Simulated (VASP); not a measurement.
## HgTe: single point with r2SCAN

HgTe:

```
Hg Te
1.0
     4.67503    0.00000    0.00000
    -2.33752    4.04869    0.00000
     0.00000    0.00000   10.38607
Hg Te
3 3
Direct
  0.30897 0.30897 0.00000
  0.00000 0.69103 0.66667
  0.69103 0.00000 0.33333
  0.48891 0.48891 0.50000
  0.00000 0.51109 0.16667
  0.51109 0.00000 0.83333
```

```
Program             : VASP 6.6.1
Task                : single point
Functional          : r2SCAN
Potentials or basis : VASP PAW PBE potentials, release 64 (Hg, Te)
Cutoff              : 520 eV
k mesh              : 6 × 6 × 4
Occupations         : gaussian, width 0.02 eV
Spin                : no spin polarisation
```

```json
{
 "Pressure": "0.1 GPa",
 "Largest force": "0.037 eV/Å",
 "Band gap on the k mesh": "0.94 eV (least direct gap 1.11 eV)"
}
```

Forces on the atoms (eV/Å):
```
Hg   0.003  0.005  0.000
Hg   0.003 -0.005  0.000
Hg  -0.006  0.000  0.000
Te  -0.018 -0.032  0.000
Te  -0.018  0.032  0.000
Te   0.037  0.000  0.000
```

Levels at points of the mesh, in eV from the valence-band top:
```
           k point  band 24  band 25  band 26  band 27  band 28  band 29  band 30  band 31
(0.00, 0.00, 0.00)    -1.27    -0.18    -0.17    -0.17     0.94     2.54     2.54     3.44
(0.50, 0.00, 0.00)    -2.03    -1.30    -1.04    -0.86     1.05     1.94     2.09     2.92
(0.00, 0.00, 0.50)    -1.29    -0.27    -0.27     0.00     1.81     1.81     2.52     2.95
(0.50, 0.00, 0.50)    -2.05    -1.93    -1.02    -0.74     1.34     1.88     2.72     2.96
```

Wall time 18 min on 1 thread of Intel Xeon 8259CL, on a shared host, peak memory 0.43 GiB.

Caveat: the PAW data sets were made with another functional, which shifts forces and pressure a little; spin-orbit coupling is left out, which moves the levels of the heavy elements. A k mesh can miss the band edges.
